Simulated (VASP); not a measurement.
# B (Pnnm) in VASP: relaxation of cell and atoms with PBE

Aim: the relaxation of cell and atoms of B with PBE.

Everything below comes from runs of VASP 6.6.1. Logs are shortened: lines on timing, memory, paths and dates and some standing lists are left out, and cuts for length are marked.

## 1. The cell of the first run

It takes space group Pnnm (No. 58, orthorhombic). Conventional cell: a = 5.032 Å, b = 5.600 Å, c = 6.939 Å, α = 90.00°, β = 90.00°, γ = 90.00°. Within 2.3 Å of B (site symmetry 1) lie 7 B at 1.76 to 2.07 Å. B (site symmetry m) has 6 B at 1.67 to 1.80 Å within 2.2 Å. Within 2.2 Å of B (site symmetry m) lie 6 B at 1.65 to 1.78 Å. Within 2.3 Å of B (site symmetry 1) lie 7 B at 1.74 to 1.90 Å. Within 2.2 Å of B (site symmetry m) lie 6 B at 1.67 to 2.07 Å.

## 2. Relaxation of cell and atoms, PBE

Input file INCAR:

```
SYSTEM = B
  PREC = Accurate
  ENCUT = 600
  EDIFF = 1E-6
  ISMEAR = 0
  SIGMA = 0.02
  LREAL = Auto
  LASPH = .True.
  NELM = 60
  ALGO = Normal
  ISIF = 3
  LWAVE = .False.
  LCHARG = .False.
  GGA = PE
  IBRION = 2
  NSW = 100
  EDIFFG = -0.005
  KPAR = 4
```

Input file KPOINTS:

```
regular mesh
0
Gamma
  6 6 4
  0 0 0
```

Input file POSCAR:

```
B
1.0
    5.0316443900      0.0000000000      0.0000000000
    0.0000000000      5.5996521400      0.0000000000
    0.0000000000      0.0000000000      6.9388463900
B
28
Direct
    0.6531271600      0.9070999000      0.2918777100
    0.3468728400      0.0929001000      0.2918777100
    0.1531271600      0.5929001000      0.2081222900
    0.8468728400      0.4070999000      0.2081222900
    0.3468728400      0.0929001000      0.7081222900
    0.6531271600      0.9070999000      0.7081222900
    0.8468728400      0.4070999000      0.7918777100
    0.1531271600      0.5929001000      0.7918777100
    0.1479907600      0.7709632500      0.0000000000
    0.8520092400      0.2290367500      0.0000000000
    0.6479907600      0.7290367500      0.5000000000
    0.3520092400      0.2709632500      0.5000000000
    0.8358032500      0.9922856100      0.5000000000
    0.1641967500      0.0077143900      0.5000000000
    0.3358032500      0.5077143900      0.0000000000
    0.6641967500      0.4922856100      0.0000000000
    0.3393255500      0.7807524000      0.3746740300
    0.6606744500      0.2192476000      0.3746740300
    0.8393255500      0.7192476000      0.1253259700
    0.1606744500      0.2807524000      0.1253259700
    0.6606744500      0.2192476000      0.6253259700
    0.3393255500      0.7807524000      0.6253259700
    0.1606744500      0.2807524000      0.8746740300
    0.8393255500      0.7192476000      0.8746740300
    0.1699323800      0.5195258900      0.5000000000
    0.8300676200      0.4804741100      0.5000000000
    0.6699323800      0.9804741100      0.0000000000
    0.3300676200      0.0195258900      0.0000000000
```

Potentials or basis: VASP PAW PBE potentials, release 64 (B).

The run is started by

```sh
$ cat potpaw_PBE.64/B/POTCAR > POTCAR
$ mpirun -np 4 vasp_std > vasp.out
```

OUTCAR:

```text
SYSTEM = B
   PREC = Accurate
   ENCUT = 600
   EDIFF = 1E-6
   ISMEAR = 0
   LREAL = Auto
   LASPH = .True.
   NELM = 60
   ISIF = 3
   GGA = PE
   IBRION = 2
   NSW = 100
   EDIFFG = -0.005

 ion  position               nearest neighbor table
   1  0.653  0.907  0.292-  11 1.76  13 1.78  19 1.82  17 1.82  18 1.84   2 1.86  27 2.07
   2  0.347  0.093  0.292-  12 1.76  14 1.78  20 1.82  18 1.82  17 1.84   1 1.86  28 2.07
   3  0.153  0.593  0.208-   9 1.76  15 1.78  17 1.82  19 1.82  20 1.84   4 1.86  25 2.07
   4  0.847  0.407  0.208-  10 1.76  16 1.78  18 1.82  20 1.82  19 1.84   3 1.86  26 2.07
   5  0.347  0.093  0.708-  12 1.76  14 1.78  23 1.82  21 1.82  22 1.84   6 1.86  28 2.07
   6  0.653  0.907  0.708-  11 1.76  13 1.78  24 1.82  22 1.82  21 1.84   5 1.86  27 2.07
   7  0.847  0.407  0.792-  10 1.76  16 1.78  21 1.82  23 1.82  24 1.84   8 1.86  26 2.07
   8  0.153  0.593  0.792-   9 1.76  15 1.78  22 1.82  24 1.82  23 1.84   7 1.86  25 2.07
   9  0.148  0.771  0.000-  28 1.67  15 1.75   3 1.76   8 1.76  24 1.80  19 1.80
  10  0.852  0.229  0.000-  27 1.67  16 1.75   4 1.76   7 1.76  23 1.80  20 1.80
  11  0.648  0.729  0.500-  26 1.67  13 1.75   1 1.76   6 1.76  22 1.80  17 1.80
  12  0.352  0.271  0.500-  25 1.67  14 1.75   2 1.76   5 1.76  21 1.80  18 1.80
  13  0.836  0.992  0.500-  14 1.65  11 1.75  18 1.77  21 1.77   1 1.78   6 1.78
  14  0.164  0.008  0.500-  13 1.65  12 1.75  17 1.77  22 1.77   2 1.78   5 1.78
  15  0.336  0.508  0.000-  16 1.65   9 1.75  20 1.77  23 1.77   3 1.78   8 1.78
  16  0.664  0.492  0.000-  15 1.65  10 1.75  19 1.77  24 1.77   4 1.78   7 1.78
  17  0.339  0.781  0.375-  22 1.74  14 1.77  11 1.80   3 1.82   1 1.82   2 1.84  25 1.90
  18  0.661  0.219  0.375-  21 1.74  13 1.77  12 1.80   4 1.82   2 1.82   1 1.84  26 1.90
  19  0.839  0.719  0.125-  24 1.74  16 1.77   9 1.80   1 1.82   3 1.82   4 1.84  27 1.90
  20  0.161  0.281  0.125-  23 1.74  15 1.77  10 1.80   2 1.82   4 1.82   3 1.84  28 1.90
  21  0.661  0.219  0.625-  18 1.74  13 1.77  12 1.80   7 1.82   5 1.82   6 1.84  26 1.90
  22  0.339  0.781  0.625-  17 1.74  14 1.77  11 1.80   8 1.82   6 1.82   5 1.84  25 1.90
  23  0.161  0.281  0.875-  20 1.74  15 1.77  10 1.80   5 1.82   7 1.82   8 1.84  28 1.90
  24  0.839  0.719  0.875-  19 1.74  16 1.77   9 1.80   6 1.82   8 1.82   7 1.84  27 1.90
  25  0.170  0.520  0.500-  12 1.67  26 1.72  22 1.90  17 1.90   3 2.07   8 2.07
  26  0.830  0.480  0.500-  11 1.67  25 1.72  21 1.90  18 1.90   4 2.07   7 2.07
  27  0.670  0.980  0.000-  10 1.67  28 1.72  24 1.90  19 1.90   1 2.07   6 2.07
  28  0.330  0.020  0.000-   9 1.67  27 1.72  23 1.90  20 1.90   2 2.07   5 2.07

  LATTYP: Found a simple orthorhombic cell.
 ALAT       =     5.0316443900
 B/A-ratio  =     1.1128871013
 C/A-ratio  =     1.3790414926

  Lattice vectors:

 A1 = (   5.0316443900,   0.0000000000,   0.0000000000)
 A2 = (   0.0000000000,   5.5996521400,   0.0000000000)
 A3 = (   0.0000000000,   0.0000000000,   6.9388463900)

Analysis of symmetry for initial positions (statically):
=====================================================================
 Subroutine PRICEL returns:
 Original cell was already a primitive cell.

 Routine SETGRP: Setting up the symmetry group for a
[... 195 lines left out ...]
  volume/ion in A,a.u.               =       6.98        47.12
  Fermi-wavevector in a.u.,A,eV,Ry     =   1.235327  2.334429 20.762928  1.526032
  Thomas-Fermi vector in A             =   2.369981
   LORBIT       =      0    0 simple, 1 ext, 2 COOP (PROOUT), +10 PAW based schemes
   GGA     = PE    functional components
   LHFCALC =     F    Hartree Fock is set to
   AEXX    =    0.0000 exact exchange contribution
   IVDW    =     0    specifies the selected vdW correction
   LEPSILON=     F    determine dielectric tensor
   LRPA    =     F    only Hartree local field effects (RPA)
 conjugate gradient relaxation of ions
 non-spin polarized calculation
 Gauss-broadening in eV      SIGMA  =   0.02
  energy-cutoff  :      600.00
  volume of cell :      195.51
 maximum number of plane-waves:      6562
   NGX = 21   NGY = 23   NGZ = 27

--------------------------------------- Ionic step        1  -------------------------------------------

 number of electron      83.9999999 magnetization

 Free energy of the ion-electron system (eV)
  ---------------------------------------------------
  ext. energy  EPLUGINS =         0.00000000
  ---------------------------------------------------
  free energy    TOTEN  =      -186.98523857 eV

  energy without entropy =     -186.98523857  energy(sigma->0) =     -186.98523857

------------------------ aborting loop because EDIFF is reached ----------------------------------------

  FORCE on cell =-STRESS in cart. coord.  units (eV):
  Direction    XX          YY          ZZ          XY          YZ          ZX
  --------------------------------------------------------------------------------------
  -------------------------------------------------------------------------------------
  Total        1.4857118      1.2169880     -0.1091832      0.0000000      0.0000000      0.0000000
  in kB       12.1755026      9.9732939     -0.8947631      0.0000000      0.0000000      0.0000000
  external PRESSURE =       7.0846778 kB  Pullay stress =       0.0000000 kB
[... 421 lines left out ...]
--------------------------------------- Ionic step        8  -------------------------------------------

 number of electron      83.9999999 magnetization

 Free energy of the ion-electron system (eV)
  ---------------------------------------------------
  ext. energy  EPLUGINS =         0.00000000
  ---------------------------------------------------
  free energy    TOTEN  =      -186.99274192 eV

  energy without entropy =     -186.99274192  energy(sigma->0) =     -186.99274192

 E-fermi :   6.0989     XC(G=0): -11.8216

 val. band max:        5.9966478334   @ k =   0.0000   0.0000   0.0000
 cond. band min:       7.5274064065   @ k =   0.1667   0.3333   0.5000
 fundamental gap:      1.5307585732
 Fermi energy:         6.0988703432

 k-point     1 :       0.0000    0.0000    0.0000
  band No.  band energies     occupation
      1      -9.8889      2.00000
      2      -8.7478      2.00000
      3      -6.4928      2.00000
      4      -6.1331      2.00000
      5      -5.6883      2.00000
      6      -5.4765      2.00000
[... 1357 lines left out ...]
     53      11.1998      0.00000
     54      11.1998      0.00000

 [... further k-points ...]

 [bands above 54 left out]

------------------------ aborting loop because EDIFF is reached ----------------------------------------

  FORCE on cell =-STRESS in cart. coord.  units (eV):
  Direction    XX          YY          ZZ          XY          YZ          ZX
  --------------------------------------------------------------------------------------
  -------------------------------------------------------------------------------------
  Total        0.0282162      0.0322828     -0.0309933      0.0000000      0.0000000      0.0000000
  in kB        0.2310200      0.2643152     -0.2537573      0.0000000      0.0000000      0.0000000
  external PRESSURE =       0.0805260 kB  Pullay stress =       0.0000000 kB
[... 43 lines left out ...]
  FREE ENERGIE OF THE ION-ELECTRON SYSTEM (eV)
  ---------------------------------------------------
  free  energy   TOTEN  =      -186.9927419186 eV

  energy  without entropy=     -186.9927419186  energy(sigma->0) =     -186.99274192

 reached required accuracy - stopping structural energy minimisation
```

OSZICAR:

```text
N       E                     dE             d eps       ncg     rms          rms(c)
DAV:   1     0.253317237001E+03    0.25332E+03   -0.43203E+04  5472   0.153E+03
DAV:   2    -0.173506037836E+03   -0.42682E+03   -0.40478E+03  6795   0.275E+02
DAV:   3    -0.194606817473E+03   -0.21101E+02   -0.20763E+02  6696   0.542E+01
[... 53 lines left out ...]
       N       E                     dE             d eps       ncg     rms          rms(c)
DAV:   1    -0.186992743273E+03   -0.54787E-04   -0.48937E-03  5564   0.309E-01    0.143E-02
DAV:   2    -0.186992743399E+03   -0.12550E-06   -0.47488E-05  6743   0.281E-02    0.834E-03
DAV:   3    -0.186992741940E+03    0.14590E-05   -0.33713E-06  5614   0.728E-03    0.180E-03
DAV:   4    -0.186992741919E+03    0.21048E-07   -0.46819E-07  3778   0.262E-03
   8 F= -.18699274E+03 E0= -.18699274E+03  d E =-.534542E-04
```

CONTCAR:

```text
B
   1.00000000000000
     5.0404151980978256   -0.0000000000000000    0.0000000000000000
     0.0000000000000000    5.6076687885212397    0.0000000000000000
     0.0000000000000000    0.0000000000000000    6.9232728972030948
  B
    28
Direct
     0.6528693535005842    0.9074706658210814    0.2909068880390429
     0.3471306464994158    0.0925293341789187    0.2909068880390429
     0.1528693535005843    0.5925293341789186    0.2090931119609570
     0.8471306464994158    0.4074706658210812    0.2090931119609570
     0.3471306464994158    0.0925293341789187    0.7090931119609569
     0.6528693535005842    0.9074706658210814    0.7090931119609569
[... 20 lines left out ...]
     0.6701224297628889    0.9792904676035372    1.0000000000000000
     0.3298775702371110    0.0207095323964628    1.0000000000000000

  0.00000000E+00  0.00000000E+00  0.00000000E+00
  0.00000000E+00  0.00000000E+00  0.00000000E+00
  0.00000000E+00  0.00000000E+00  0.00000000E+00
  0.00000000E+00  0.00000000E+00  0.00000000E+00
  0.00000000E+00  0.00000000E+00  0.00000000E+00
  0.00000000E+00  0.00000000E+00  0.00000000E+00
[... 20 lines left out ...]
  0.00000000E+00  0.00000000E+00  0.00000000E+00
  0.00000000E+00  0.00000000E+00  0.00000000E+00
```

Run time: 18 min. Hardware: 4 MPI ranks of Oxide Virtual Turin-like, shared host; peak memory 0.58 GiB.

Results:

```yaml
Free_energy: -186.9927 eV
Relaxed_volume: 6.99 Å³/atom
Relaxed_cell: a = 5.040 Å, b = 5.608 Å, c = 6.923 Å, α = 90.00°, β = 90.00°, γ = 90.00°
Space_group_after_relaxing_to_0.1_Å: Pnnm (No. 58)
Energy_gained_by_relaxing: 0.3 meV/atom
Ionic_steps: 8
Pressure_after_relaxing: 0.0 GPa
Largest_force_after_relaxing: 0.004 eV/Å
Band_gap_on_the_k_mesh: 1.53 eV (least direct gap 1.68 eV)
```

Forces in eV/Å, atoms in the order of the input:
```
B    0.001 -0.002  0.001
B   -0.001  0.002  0.001
B    0.001  0.002 -0.001
B   -0.001 -0.002 -0.001
B   -0.001  0.002 -0.001
B    0.001 -0.002 -0.001
B   -0.001 -0.002  0.001
B    0.001  0.002  0.001
B   -0.003 -0.001  0.000
B    0.003  0.001  0.000
B   -0.003  0.001  0.000
B    0.003 -0.001  0.000
B    0.003  0.003  0.000
B   -0.003 -0.003  0.000
B    0.003 -0.003  0.000
B   -0.003  0.003  0.000
B   -0.002  0.003  0.002
B    0.002 -0.003  0.002
B   -0.002 -0.003 -0.002
B    0.002  0.003 -0.002
B    0.002 -0.003 -0.002
B   -0.002  0.003 -0.002
B    0.002  0.003  0.002
B   -0.002 -0.003  0.002
B    0.000  0.002  0.000
B    0.000 -0.002  0.000
B    0.000 -0.002  0.000
B    0.000  0.002  0.000
```

Step by step:
| step | energy change (eV) | largest force (eV/Å) | pressure (GPa) | volume (Å³) |
| --- | --- | --- | --- | --- |
| 1 | 0.0000 | 0.1365 | 0.71 | 195.51 |
| 2 | -0.0043 | 0.0722 | -0.83 | 196.38 |
| 3 | -0.0055 | 0.0386 | -0.34 | 196.10 |
| 4 | -0.0071 | 0.0175 | -0.12 | 195.84 |
| 5 | -0.0073 | 0.0294 | -0.05 | 195.75 |
| 6 | -0.0074 | 0.0259 | 0.06 | 195.65 |
| 7 | -0.0074 | 0.0131 | 0.03 | 195.68 |
| 8 | -0.0075 | 0.0044 | 0.01 | 195.69 |

Final structure:
```
B
1.0
     5.04042    0.00000    0.00000
     0.00000    5.60767    0.00000
     0.00000    0.00000    6.92327
B
28
Direct
  0.65287 0.90747 0.29091
  0.34713 0.09253 0.29091
  0.15287 0.59253 0.20909
  0.84713 0.40747 0.20909
  0.34713 0.09253 0.70909
  0.65287 0.90747 0.70909
  0.84713 0.40747 0.79091
  0.15287 0.59253 0.79091
  0.14802 0.77124 0.00000
  0.85198 0.22876 0.00000
  0.64802 0.72876 0.50000
  0.35198 0.27124 0.50000
  0.83565 0.99194 0.50000
  0.16435 0.00806 0.50000
  0.33565 0.50806 0.00000
  0.66435 0.49194 0.00000
  0.33944 0.78100 0.37431
  0.66056 0.21900 0.37431
  0.83944 0.71900 0.12569
  0.16056 0.28100 0.12569
  0.66056 0.21900 0.62569
  0.33944 0.78100 0.62569
  0.16056 0.28100 0.87431
  0.83944 0.71900 0.87431
  0.17012 0.52071 0.50000
  0.82988 0.47929 0.50000
  0.67012 0.97929 0.00000
  0.32988 0.02071 0.00000
```

Levels at points of the mesh, in eV from the valence-band top:
```
           k point  band 38  band 39  band 40  band 41  band 42  band 43  band 44  band 45  band 46  band 47
(0.00, 0.00, 0.00)    -1.34    -0.94    -0.51    -0.34     0.00     2.46     2.86     3.21     3.84     3.92
(0.50, 0.00, 0.00)    -2.09    -1.18    -1.18    -0.77    -0.77     2.24     2.24     3.13     3.13     3.43
(0.00, 0.50, 0.00)    -1.90    -1.40    -1.40    -1.17    -1.17     2.05     2.05     2.76     2.76     4.12
(0.50, 0.50, 0.00)    -2.26    -2.07    -2.07    -1.48    -1.48     2.17     2.17     2.71     2.71     4.57
(0.00, 0.00, 0.50)    -1.65    -0.67    -0.67    -0.16    -0.16     1.99     1.99     3.88     3.88     4.04
(0.50, 0.00, 0.50)    -1.16    -0.82    -0.82    -0.13    -0.13     1.87     1.87     2.51     2.51     3.49
(0.00, 0.50, 0.50)    -1.71    -1.00    -1.00    -0.16    -0.16     1.60     1.60     3.02     3.02     3.28
(0.50, 0.50, 0.50)    -1.70    -1.06    -1.06    -0.46    -0.46     1.73     1.73     3.09     3.09     3.33
```

A k mesh can miss the band edges.
